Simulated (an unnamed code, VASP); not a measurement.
One calculation of InAs, two programs

Contents of POSCAR:

```
InAs
1.0
    4.7312200000      0.0000000000      0.0000000000
   -2.3656100000      4.0973600000      0.0000000000
    0.0000000000      0.0000000000      2.9108900000
In As
1 1
Direct
    0.0000000000      0.0000000000      0.0000000000
    0.6666700000      0.3333300000      0.0000000000
```

INCAR.step1

```
PREC = Accurate
ENCUT = 600
EDIFF = 1E-5
ISMEAR = -1
SIGMA = 0.05
LREAL = F
LASPH = T
NELM = 60
ALGO = Normal
LWAVE = T
LCHARG = F
GGA = PE
NBANDS = 16
```

File INCAR.step2:

```
PREC = Accurate
ENCUT = 600
EDIFF = 1E-6
ISMEAR = -1
SIGMA = 0.05
LREAL = F
LASPH = T
NELM = 60
ALGO = Normal
ISIF = 3
LWAVE = F
LCHARG = F
GGA = PE
LHFCALC = T
AEXX = 0.25
HFSCREEN = 0.3
PRECFOCK = Normal
IBRION = 2
NSW = 60
EDIFFG = -0.01
ISTART = 1
```

The input KPOINTS:

```
regular mesh
0
Gamma
  4 4 5
```

Contents of input:

```
crystal:
  lattice:
    - [4.73122, 0.0, 0.0]
    - [-2.36561, 4.09736, 0.0]
    - [0.0, 0.0, 2.91089]
  atoms:
    - { symbol: In, position: [0.0, 0.0, 0.0] }
    - { symbol: As, position: [0.66667, 0.33333, 0.0] }
hamiltonian:
  xc: { exchange: pbe, correlation: pbe, exx: { coeff: 0.25, omega: 0.3 } }
  pseudopotentials: { kind: paw }
kpoints:
  mp_grid: { grid: [4, 4, 5] }
scf:
  occupations: { method: fermi_dirac, width: 0.05 }
output:
  forces: true
  stress: true
  eigenvalues: true
  write_density: true
  write_potential: true
  elf: true
  volumetric_format: npy
relax:
  f_tol: 0.01
  max_steps: 40
  cell: { stress_tol: 0.05 }
```

Alike in both runs: task relaxation of cell and atoms; functional PBE-based screened hybrid with a share of 0.25 of exact exchange and HFSCREEN = 0.3; k mesh 4 × 4 × 5; occupations fermi-dirac, width 0.05 eV; no spin polarisation.

|  | VASP | unnamed code |
| --- | --- | --- |
| version | VASP 6.6.1 | unnamed code |
| potentials or method | VASP PAW PBE potentials, release 64 (In_d, As) | unnamed-code PAW |
| plane-wave cutoff (eV) | 600 | 420 |
| valence electrons in the cell | 18 | 28 |

The unnamed code gave:

* gap on the k mesh at the Fermi level, each at its own relaxed structure (eV): none
* relaxed volume (Å³/atom): 28.47
* relaxed length of the cell vector where the two differ most in proportion (Å): 4.817

Problem. Estimate VASP's values.

Solution. gap on the k mesh at the Fermi level, each at its own relaxed structure (eV): none; relaxed volume (Å³/atom): 28.38; relaxed length of the cell vector where the two differ most in proportion (Å): 4.810.

VASP's potentials were made for PBE, not for PBE-based screened hybrid. A gap of «none» marks a metal or a gap that the smearing closes. VASP's potentials hold 18 valence electrons a cell and the unnamed code's 28, so a difference there can come from the potentials and not from the codes.

The k mesh is coarse, so the values compare programs but aren't converged. Noted on the unnamed code's run: the plane-wave basis is chosen anew once the cell has moved, so the energies of steps on either side of that aren't comparable.

Time and hardware:

- unnamed code: 84 s of wall time on 1 NVIDIA H100 GPU, with 2 threads of an AMD EPYC 7R13 (Zen 3).

Each time is that of a single run on a shared host, so it is rough. The unnamed code's time covers its whole relaxation, of 7 steps. The unnamed code was a development build.
